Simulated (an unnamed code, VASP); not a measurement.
## CoSi2: VASP beside the unnamed code

```
Co Si
1.0
     0.00000    2.65625    2.65625
     2.65625    0.00000    2.65625
     2.65625    2.65625    0.00000
Co Si
1 2
Direct
  0.00000 0.00000 0.00000
  0.25000 0.25000 0.16529
  0.75000 0.75000 0.75000
```

Alike in both runs: task single point; functional PBEsol; k mesh 16 × 16 × 16; occupations gaussian, width 0.15 eV; no spin polarisation.

|  | VASP | unnamed code |
| --- | --- | --- |
| version | VASP 6.6.1 | unnamed code |
| potentials or method | VASP PAW PBE potentials, release 64 (Co, Si) | scalar-relativistic, plane waves, PAW |
| plane-wave cutoff (eV) | 520 | 420 |
| valence electrons in the cell | 17 | 25 |

VASP gave:

```
gap on the k mesh at the Fermi level (eV)                     : none
pressure (GPa)                                                : 6.8
traceless stress, the component that is largest in VASP (GPa) : 10.05
rms of the force components (eV/Å)                            : 1.494
```

**Question.** Estimate the unnamed code's values.

**Answer.** gap on the k mesh at the Fermi level (eV): none; pressure (GPa): 6.6; traceless stress, the component that is largest in VASP (GPa): 9.94; rms of the force components (eV/Å): 1.472.

VASP's potentials were made for PBE, not for PBEsol. Atom by atom the forces differ by 0.024 eV/Å (rms over components). A gap of «none» marks a metal or a gap that the smearing closes. VASP's potentials hold 17 valence electrons a cell and the unnamed code's 25, so a difference there can come from the potentials and not from the codes.

Time and hardware:

|  | VASP | unnamed code |
| --- | --- | --- |
| wall time | not given | 15 s |
| run on | 1 core | 2 threads |
| processor | Intel Xeon Platinum 8488C (Sapphire Rapids) | Intel Xeon 6975P-C (Granite Rapids) |
| launch command | `mpirun -np 1 vasp_std > vasp.out` | `dft run input.yaml --threads 2 --pin off --max-ram 5120MiB --backend cpu --events-out ev --progress --plain --runs-dir out` |

Each time is that of a single run on a shared host, so it is rough. A time includes anything else that the run computed. The unnamed code was a development build.
